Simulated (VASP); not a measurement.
# BP in VASP: further runs

The runs below take BP through single point, with PBE.

All numbers are computed with VASP 6.6.1; they aren't measurements. Logs are shortened: lines on timing, memory, paths and dates and some standing lists are left out, and cuts for length are marked.

## 1. The cell of the first run

It takes space group F-43m (No. 216, cubic). Conventional cell: a = 4.568 Å, b = 4.568 Å, c = 4.568 Å, α = 90.00°, β = 90.00°, γ = 90.00°. Within 2.6 Å of P (site symmetry -43m) lie 4 B at 1.98 Å. Within 2.6 Å of B (site symmetry -43m) lie 4 P at 1.98 Å.

## 2. Single point, PBE

INCAR

```
PREC = Accurate ; ENCUT = 520
EDIFF = 1E-6 ; ISMEAR = -1
SIGMA = 0.05 ; LREAL = F
LASPH = T ; NELM = 60
ALGO = Normal ; ISIF = 2
LWAVE = F ; LCHARG = F
GGA = PE ; NBANDS = 11
```

KPOINTS

```
Automatic mesh
0
Gamma
  10 10 10
```

POSCAR

```
BP
1.0
    0.0000000000      2.2840269280      2.2840269280
    2.2840269280      0.0000000000      2.2840269280
    2.2840269280      2.2840269280      0.0000000000
P B
1 1
Direct
    0.7500000000      0.7500000000      0.7500000000
    0.0000000000      0.0000000000      0.0000000000
```

Potentials or basis: VASP PAW PBE potentials, release 64 (P, B).

Started as:

```bash
$ cat potpaw_PBE.64/P/POTCAR potpaw_PBE.64/B/POTCAR > POTCAR
$ mpirun -np 1 vasp_std > vasp.out
```

OUTCAR:

```text
PREC = Accurate
   ENCUT = 520
   EDIFF = 1E-6
   ISMEAR = -1
   LREAL = F
   LASPH = T
   NELM = 60
   ISIF = 2
   GGA = PE

 ion  position               nearest neighbor table
   1  0.750  0.750  0.750-   2 1.98   2 1.98   2 1.98   2 1.98
   2  0.000  0.000  0.000-   1 1.98   1 1.98   1 1.98   1 1.98

  LATTYP: Found a face centered cubic cell.
 ALAT       =     4.5680538560

  Lattice vectors:

 A1 = (   0.0000000000,   2.2840269280,   2.2840269280)
 A2 = (   2.2840269280,   0.0000000000,   2.2840269280)
 A3 = (   2.2840269280,   2.2840269280,   0.0000000000)

Analysis of symmetry for initial positions (statically):
=====================================================================
 Subroutine PRICEL returns:
 Original cell was already a primitive cell.

 Routine SETGRP: Setting up the symmetry group for a
 face centered cubic supercell.

 Subroutine GETGRP returns: Found 24 space group operations
 (whereof 24 operations were pure point group operations)
 out of a pool of 48 trial point group operations.

The static configuration has the point symmetry T_d .

Analysis of symmetry for dynamics (positions and initial velocities):
=====================================================================
 Subroutine PRICEL returns:
 Original cell was already a primitive cell.

 Routine SETGRP: Setting up the symmetry group for a
 face centered cubic supercell.

 Subroutine GETGRP returns: Found 24 space group operations
 (whereof 24 operations were pure point group operations)
 out of a pool of 48 trial point group operations.

The dynamic configuration has the point symmetry T_d .

 Subroutine INISYM returns: Found 24 space group operations
 (whereof 24 operations are pure point group operations),
 and found     1 'primitive' translations

----------------------------------------------------------------------------------------

                                     Primitive cell

  volume of cell :      23.8305

  direct lattice vectors                    reciprocal lattice vectors
     0.000000000  2.284026928  2.284026928    -0.218911605  0.218911605  0.218911605
     2.284026928  0.000000000  2.284026928     0.218911605 -0.218911605  0.218911605
     2.284026928  2.284026928  0.000000000     0.218911605  0.218911605 -0.218911605

  length of vectors
     3.230101858  3.230101858  3.230101858     0.379166022  0.379166022  0.379166022

[... 74 lines left out ...]
   ISPIN  =      1    spin polarized calculation?
   LNONCOLLINEAR =      F non collinear calculations
   LSORBIT =      F    spin-orbit coupling
   LASPH  =      T    aspherical Exc in radial PAW
   ENCUT  =  520.0 eV  38.22 Ry    6.18 a.u.   6.01  6.01  6.01*2*pi/ulx,y,z
   NELM   =     60;   NELMIN=  2; NELMDL= -5     # of ELM steps
   EDIFF  = 0.1E-05   stopping-criterion for ELM
   LREAL  =      F    real-space projection
   EDIFFG = 0.1E-04   stopping-criterion for IOM
   NSW    =      0    number of steps for IOM
   IBRION =     -1    ionic relax: 0-MD 1-quasi-New 2-CG
   NFREE  =      0    steps in history (QN), initial steepest desc. (CG)
   ISIF   =      2    stress and relaxation
   ISYM   =      2    0-nonsym 1-usesym 2-fastsym
   POTIM  = 0.5000    time-step for ionic-motion
   TEBEG  =    0.0;   TEEND  =   0.0 temperature during run
   PSTRESS=    0.0 pullay stress
   NELECT =       8.0000    total number of electrons
   NUPDOWN=      -1.0000    fix difference up-down
   EMIN   =  10.00;   EMAX   =-10.00  energy-range for DOS
[... 5 lines left out ...]
     AMIX     =   0.40;   BMIX     =  1.00
     AMIX_MAG =   1.60;   BMIX_MAG =  1.00
  volume/ion in A,a.u.               =      11.92        80.41
  Fermi-wavevector in a.u.,A,eV,Ry     =   1.137785  2.150102 17.613492  1.294555
  Thomas-Fermi vector in A             =   2.274490
   LORBIT       =      0    0 simple, 1 ext, 2 COOP (PROOUT), +10 PAW based schemes
   GGA     = PE    functional components
   LHFCALC =     F    Hartree Fock is set to
   AEXX    =    0.0000 exact exchange contribution
   IVDW    =     0    specifies the selected vdW correction
   LEPSILON=     F    determine dielectric tensor
   LRPA    =     F    only Hartree local field effects (RPA)
 non-spin polarized calculation
  energy-cutoff  :      520.00
  volume of cell :       23.83
 maximum number of plane-waves:       656
   NGX = 13   NGY = 13   NGZ = 13

 number of electron       7.9999999 magnetization

 Free energy of the ion-electron system (eV)
  ---------------------------------------------------
  ext. energy  EPLUGINS =         0.00000000
  ---------------------------------------------------
  free energy    TOTEN  =       -12.92864289 eV

  energy without entropy =      -12.92864285  energy(sigma->0) =      -12.92864287

 E-fermi :   7.8150     XC(G=0): -10.8222

 val. band max:        7.2000108871   @ k =   0.0000   0.0000   0.0000
 cond. band min:       8.4661699979   @ k =   0.4000   0.4000   0.0000
 fundamental gap:      1.2661591108
 Fermi energy:         7.8149828289

 k-point     1 :       0.0000    0.0000    0.0000
  band No.  band energies     occupation
      1      -8.0846      2.00000
      2       7.2000      1.99999
      3       7.2000      1.99999
      4       7.2000      1.99999
      5      10.5723      0.00000
      6      10.5723      0.00000
      7      10.5723      0.00000
      8      14.2746      0.00000
      9      18.5812      0.00000
     10      19.2730      0.00000
     11      19.2730      0.00000
[... 309 lines left out ...]
 k-point    24 :       0.4000    0.3000    0.0000
  band No.  band energies     occupation
      1      -5.1973      2.00000
      2       1.0828      2.00000
      3       3.2253      2.00000
      4       3.7468      2.00000
      5       9.0269      0.00000
      6      10.8283      0.00000
      7      16.5347      0.00000
      8      16.5631      0.00000
      9      20.9704      0.00000
     10      22.3504      0.00000
     11      23.9787      0.00000

 [... further k-points ...]
[... 5 lines left out ...]
  --------------------------------------------------------------------------------------
  -------------------------------------------------------------------------------------
  Total       -0.3358466     -0.3358466     -0.3358466     -0.0000000      0.0000000     -0.0000000
  in kB      -22.5796823    -22.5796823    -22.5796823     -0.0000000      0.0000000     -0.0000000
  external PRESSURE =     -22.5796823 kB  Pullay stress =       0.0000000 kB

 VOLUME and BASIS-vectors are now :
 -----------------------------------------------------------------------------
  energy-cutoff  :      520.00
  volume of cell :       23.83
      direct lattice vectors                 reciprocal lattice vectors
     0.000000000  2.284026928  2.284026928    -0.218911605  0.218911605  0.218911605
     2.284026928  0.000000000  2.284026928     0.218911605 -0.218911605  0.218911605
     2.284026928  2.284026928  0.000000000     0.218911605  0.218911605 -0.218911605

 POSITION                                       TOTAL-FORCE (eV/Angst)
 -----------------------------------------------------------------------------------
      3.42604      3.42604      3.42604        -0.000000     -0.000000     -0.000000
      0.00000      0.00000      0.00000         0.000000      0.000000      0.000000
 -----------------------------------------------------------------------------------
    total drift:                               -0.000000     -0.000000     -0.000000

  FREE ENERGIE OF THE ION-ELECTRON SYSTEM (eV)
  ---------------------------------------------------
  free  energy   TOTEN  =       -12.9286428899 eV

  energy  without entropy=      -12.9286428508  energy(sigma->0) =      -12.92864287
```

Run time: 10 s. Hardware: 1 thread of Intel Xeon Platinum 8488C (Sapphire Rapids), shared host; peak memory 0.13 GiB.

What came out:

```yaml
Free_energy: -12.9286 eV
Pressure: -2.3 GPa
Band_gap_on_the_k_mesh: 1.27 eV, indirect (least direct gap 3.37 eV)
```

A k mesh can miss the band edges.

## 3. Single point, PBE (atoms moved at random)

INCAR

```
PREC     = Accurate       # precision mode
ENCUT    = 520            # plane-wave cutoff, eV
EDIFF    = 1E-6           # SCF threshold, eV
ISMEAR   = -1             # smearing method
SIGMA    = 0.05           # smearing width, eV
LREAL    = F              # projectors in reciprocal space
LASPH    = T              # aspherical terms in the spheres
NELM     = 100            # most SCF steps
ALGO     = Normal         # electronic algorithm
ISIF     = 2              # what is computed and relaxed
LWAVE    = F              # write WAVECAR
LCHARG   = F              # write CHGCAR
GGA      = PE             # functional
NBANDS   = 11             # bands
```

KPOINTS

```
regular mesh
0
Gamma
  10 10 10
```

POSCAR

```
BP
1.0
    0.0000000000      2.2690000000      2.2690000000
    2.2690000000      0.0000000000      2.2690000000
    2.2690000000      2.2690000000      0.0000000000
P B
1 1
Direct
    0.7546500000      0.7555510000      0.7433890000
   -0.0097010000      0.0090470000     -0.0024710000
```

Potentials or basis: VASP PAW PBE potentials, release 64 (P, B).

Started as:

```bash
$ cat potpaw_PBE.64/P/POTCAR potpaw_PBE.64/B/POTCAR > POTCAR
$ mpirun -np 1 vasp_std > vasp.out
```

OUTCAR:

```text
PREC = Accurate
   ENCUT = 520
   EDIFF = 1E-6
   ISMEAR = -1
   LREAL = F
   LASPH = T
   NELM = 100
   ISIF = 2
   GGA = PE

 ion  position               nearest neighbor table
   1  0.755  0.756  0.743-   2 1.95   2 1.95   2 1.96   2 2.00
   2  0.990  0.009  0.998-   1 1.95   1 1.95   1 1.96   1 2.00

  LATTYP: Found a face centered cubic cell.
 ALAT       =     4.5380000000

  Lattice vectors:

[... 509 lines left out ...]
      2       6.4446      2.00000
      3       6.5011      2.00000
      4       6.8730      2.00000
      5      10.3862      0.00000
      6      11.8963      0.00000
      7      12.0070      0.00000
      8      15.1669      0.00000
      9      18.0064      0.00000
     10      19.7268      0.00000
     11      19.8213      0.00000

 [... further k-points ...]
[... 5 lines left out ...]
  --------------------------------------------------------------------------------------
  -------------------------------------------------------------------------------------
  Total        0.1513091      0.1473110      0.1461387      0.1685262     -0.1102829      0.1571108
  in kB       10.3762910     10.1021131     10.0217234     11.5569846     -7.5628458     10.7741529
  external PRESSURE =      10.1667092 kB  Pullay stress =       0.0000000 kB

 VOLUME and BASIS-vectors are now :
 -----------------------------------------------------------------------------
  energy-cutoff  :      520.00
  volume of cell :       23.36
      direct lattice vectors                 reciprocal lattice vectors
     0.000000000  2.269000000  2.269000000    -0.220361393  0.220361393  0.220361393
     2.269000000  0.000000000  2.269000000     0.220361393 -0.220361393  0.220361393
     2.269000000  2.269000000  0.000000000     0.220361393  0.220361393 -0.220361393

 POSITION                                       TOTAL-FORCE (eV/Angst)
 -----------------------------------------------------------------------------------
      3.40109      3.39905      3.42665         0.298141     -0.417344     -0.446534
      2.28392      4.51038      2.26752        -0.298141      0.417344      0.446534
 -----------------------------------------------------------------------------------
    total drift:                                0.000004     -0.000011     -0.000036

  FREE ENERGIE OF THE ION-ELECTRON SYSTEM (eV)
  ---------------------------------------------------
  free  energy   TOTEN  =       -12.9172906577 eV

  energy  without entropy=      -12.9172899704  energy(sigma->0) =      -12.91729031
```

OSZICAR:

```text
N       E                     dE             d eps       ncg     rms          rms(c)
DAV:   1     0.947727457500E+01    0.94773E+01   -0.39706E+03 11088   0.657E+02
DAV:   2    -0.129850765437E+02   -0.22462E+02   -0.21455E+02 14677   0.110E+02
DAV:   3    -0.136231730615E+02   -0.63810E+00   -0.63642E+00 14118   0.161E+01
DAV:   4    -0.136256756342E+02   -0.25026E-02   -0.25023E-02 12782   0.117E+00
DAV:   5    -0.136256884296E+02   -0.12795E-04   -0.12795E-04 13860   0.840E-02    0.721E+00
DAV:   6    -0.130154227876E+02    0.61027E+00   -0.13951E+00 12717   0.510E+00    0.389E+00
DAV:   7    -0.129246049662E+02    0.90818E-01   -0.23271E-01 13801   0.240E+00    0.133E+00
DAV:   8    -0.129167593035E+02    0.78457E-02   -0.26715E-02 13282   0.934E-01    0.194E-01
DAV:   9    -0.129170829460E+02   -0.32364E-03   -0.71732E-04 13134   0.181E-01    0.124E-01
DAV:  10    -0.129172792097E+02   -0.19626E-03   -0.24849E-04 12479   0.990E-02    0.283E-02
DAV:  11    -0.129172897654E+02   -0.10556E-04   -0.11363E-05 14149   0.223E-02    0.333E-02
DAV:  12    -0.129172907864E+02   -0.10210E-05   -0.45827E-06 12588   0.105E-02    0.139E-02
DAV:  13    -0.129172906577E+02    0.12869E-06   -0.12567E-07  6405   0.231E-03
   1 F= -.12917291E+02 E0= -.12917290E+02  d E =-.687319E-06
```

Wall time 86 s (1 thread of Intel Xeon Platinum 8488C (Sapphire Rapids), shared host); peak memory 0.23 GiB.

What came out:

```
Free energy            : -12.9173 eV
Pressure               : 1.0 GPa
Largest force          : 0.680 eV/Å
Band gap on the k mesh : 0.89 eV, indirect (least direct gap 2.84 eV)
```

Forces on the atoms (eV/Å):
```
P    0.298 -0.417 -0.447
B   -0.298  0.417  0.447
```

Levels at points of the mesh, in eV from the valence-band top:
| k point | band 1 | band 2 | band 3 | band 4 | band 5 | band 6 | band 7 | band 8 | band 9 |
| --- | --- | --- | --- | --- | --- | --- | --- | --- | --- |
| (0.00, 0.00, 0.00) | -15.80 | -0.54 | -0.47 | 0.00 | 2.84 | 3.14 | 3.19 | 7.03 | 11.17 |
| (0.50, 0.00, 0.00) | -12.53 | -9.24 | -2.18 | -2.12 | 3.42 | 4.25 | 4.32 | 9.71 | 14.30 |
| (0.00, 0.50, 0.00) | -12.47 | -9.41 | -2.27 | -1.90 | 3.44 | 4.16 | 4.63 | 9.80 | 14.12 |
| (0.00, 0.00, 0.50) | -12.46 | -9.41 | -2.26 | -1.90 | 3.44 | 4.17 | 4.64 | 9.80 | 14.12 |
| (0.50, 0.50, 0.50) | -12.45 | -9.44 | -2.24 | -1.91 | 3.44 | 4.20 | 4.63 | 9.81 | 14.12 |
| (0.50, 0.50, 0.00) | -10.95 | -8.92 | -4.52 | -4.39 | 0.98 | 1.33 | 11.77 | 11.81 | 14.86 |
| (0.00, 0.50, 0.50) | -10.95 | -8.92 | -4.50 | -4.40 | 0.98 | 1.32 | 11.78 | 11.80 | 14.86 |
| (0.50, 0.00, 0.50) | -10.95 | -8.92 | -4.51 | -4.39 | 0.98 | 1.33 | 11.77 | 11.81 | 14.86 |

Caveat: the cell differs from its parent crystal (atoms moved at random).

## 4. Single point, PBE

This run uses another cell than the first one, of 11.21 Å³/atom, 0.941 times its volume.

INCAR

```
PREC = Accurate
ENCUT = 520
EDIFF = 1E-7
ISMEAR = -1
SIGMA = 0.05
LREAL = F
LASPH = T
NELM = 60
ALGO = Normal
ISIF = 2
LWAVE = F
LCHARG = T
GGA = PE
LELF = T
LVHAR = T
NBANDS = 11
```

KPOINTS is that of step 3.

POSCAR

```
BP
1.0
    0.0000000000      2.2383340787      2.2383340787
    2.2383340787      0.0000000000      2.2383340787
    2.2383340787      2.2383340787      0.0000000000
P B
1 1
Direct
    0.7500000000      0.7500000000      0.7500000000
    0.0000000000      0.0000000000      0.0000000000
```

Started as:

```bash
$ cat potpaw_PBE.64/P/POTCAR potpaw_PBE.64/B/POTCAR > POTCAR
$ mpirun -np 1 vasp_std > vasp.out
```

Wall time 5.4 s (1 thread of Intel Xeon 6975P-C, shared host); peak memory 0.13 GiB.

The run converged. Its results:

* Free energy: -12.9042 eV
* Pressure: 8.2 GPa
* Band gap on the k mesh: 1.18 eV, indirect (least direct gap 3.46 eV)

Levels at points of the mesh, in eV from the valence-band top:
| k point | band 1 | band 2 | band 3 | band 4 | band 5 | band 6 | band 7 | band 8 |
| --- | --- | --- | --- | --- | --- | --- | --- | --- |
| (0.00, 0.00, 0.00) | -15.83 | 0.00 | 0.00 | 0.00 | 3.46 | 3.46 | 3.46 | 8.00 |
| (0.50, 0.00, 0.00) | -12.35 | -9.33 | -1.81 | -1.81 | 4.03 | 4.74 | 4.74 | 10.27 |
| (0.50, 0.50, 0.00) | -10.76 | -8.80 | -4.26 | -4.26 | 1.25 | 1.62 | 12.51 | 12.51 |

## 5. The runs side by side

```csv
cell,gap on the mesh (eV),pressure (GPa)
"a = 3.230 Å, angles 60.0°, 2 atoms",1.27,-2.3
"a = 3.209 Å, angles 60.0°, 2 atoms",0.89,1.0
"a = 3.165 Å, angles 60.0°, 2 atoms",1.18,8.2
```

Alike in all rows: task single point; level PBE; potentials or basis VASP PAW PBE potentials, release 64 (P, B); no spin polarisation; k mesh 10 × 10 × 10; cutoff (eV) 520; smearing fermi-dirac 0.05 eV.

Absolute energies hang on the potentials; compare differences alone.
